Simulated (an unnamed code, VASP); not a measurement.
## Ti2H in VASP and in the unnamed code

```
Ti H
1.0
     4.38688    0.00000    0.00000
     0.00000    3.51363    2.30032
     0.00000   -3.51363    2.30032
Ti H
4 2
Direct
  0.72795 0.81552 0.35143
  0.27205 0.35143 0.81552
  0.72795 0.35143 0.81552
  0.27205 0.81552 0.35143
  0.50000 0.43931 0.62585
  0.50000 0.62585 0.43931
```

Alike in both runs: task single point; functional PBE; k mesh 4 × 4 × 4; occupations gaussian, width 0.1 eV; no spin polarisation.

```csv
,VASP,unnamed code
version,VASP 6.6.1,unnamed code
potentials or method,"VASP PAW PBE potentials, release 64 (Ti_sv, H), cutoff 500 eV","scalar-relativistic, plane waves, PAW"
valence electrons in the cell,50,50
```

|  | VASP | unnamed code | unnamed code less VASP |
| --- | --- | --- | --- |
| gap on the k mesh at the Fermi level (eV) | none | none | - |
| rms of the force components (eV/Å) | 4.287 | 4.095 | -0.1919 |

Atom by atom the forces differ by 0.240 eV/Å (rms over components). A gap of «none» marks a metal or a gap that the smearing closes.

The k mesh is coarse, so the values compare programs but aren't converged.

Run times:

|  | VASP | unnamed code |
| --- | --- | --- |
| wall time | not given | 8.1 s |
| run on | 1 core | 1 thread |
| processor | Intel Xeon Platinum 8124M (Skylake/Cascade Lake) | AMD EPYC (Zen 3) |
| launch command | `mpirun -np 1 vasp_std > vasp.out` | `dft run input.yaml --threads 1 --pin off --max-ram 2560MiB --backend cpu --events-out ev --progress --plain --runs-dir out` |

Each run was timed once on a shared host, so it is rough. A run may also have computed things that aren't shown. The unnamed code was a development build. These times show the scale of the cost.
